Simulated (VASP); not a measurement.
K:

```
K
1.0
     0.00000    3.29000    3.29000
     3.29000    0.00000    3.29000
     3.29000    3.29000    0.00000
K
1
Direct
  0.00000 0.00000 0.00000
```

This isn't the form of K at room conditions, which is bcc.

* Program: VASP 6.6.1
* Task: relaxation of cell and atoms
* Functional: LDA
* Potentials or basis: VASP PAW LDA potentials, release 64 (K_sv)
* Cutoff: 500 eV
* k mesh: 5 × 5 × 5
* Occupations: fermi-dirac, width 0.1 eV
* Spin: no spin polarisation

At the start: pressure -0.4 GPa; volume 71.22 Å³/atom.

How do energy, volume and symmetry change on relaxing?

Over 3 steps the energy falls by 11.4 meV/atom and the volume is 63.94 Å³/atom (-10.2 %); space group Fm-3m (No. 225, to 0.1 Å) before and after.

Step by step:
```csv
step,energy change (eV),largest force (eV/Å),pressure (GPa),volume (Å³)
1,0.0000,0.0000,-0.43,71.22
2,-0.0047,0.0000,-0.35,69.28
3,-0.0114,0.0000,-0.04,63.94
```

Final structure:
```
CELL_PARAMETERS angstrom
0.00000 3.17381 3.17381
3.17381 0.00000 3.17381
3.17381 3.17381 0.00000
ATOMIC_POSITIONS crystal
K 0.00000 0.00000 0.00000
```

Cost: the LDA cell relaxation behind this took 19 s of wall time on one MPI rank of AMD EPYC 7R13 (Zen 3). Command: `mpirun -np 1 vasp_std > vasp.out`. The host was shared, so the time is rough.
